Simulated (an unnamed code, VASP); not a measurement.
# Two plane-wave programs on Ta2H

```
Ta H
1.0
     3.37244    0.00000    0.00000
     0.00000    3.37244    0.00000
     0.00000    0.00000    3.41011
Ta H
2 1
Cartesian
  1.6862 0.0000 2.5280
  0.0000 1.6862 0.8821
  0.0000 0.0000 0.0000
```

Alike in both runs: task single point; functional PBEsol; k mesh 10 × 10 × 10; no spin polarisation.

```csv
,VASP,unnamed code
version,VASP 6.6.1,unnamed code
potentials or method,"VASP PAW PBE potentials, release 64 (Ta_pv, H), cutoff 520 eV","plane waves, PAW"
occupations,"methfessel-paxton of order 1, width 0.05 eV","cold, width 0.05 eV"
valence electrons in the cell,23,27
```

|  | VASP | unnamed code | unnamed code less VASP |
| --- | --- | --- | --- |
| pressure (GPa) | -4.4 | -4.4 | -0.06 |
| traceless stress, the component that is largest in VASP (GPa) | 0.27 | 0.33 | +0.056 |
| rms of the force components (eV/Å) | 0.023 | 0.018 | -0.0048 |

VASP's potentials were made for PBE, not for PBEsol. Atom by atom the forces differ by 0.005 eV/Å (rms over components). VASP's potentials hold 23 valence electrons a cell and the unnamed code's 27, so a difference there can come from the potentials and not from the codes.

Neither program's run includes spin-orbit coupling.
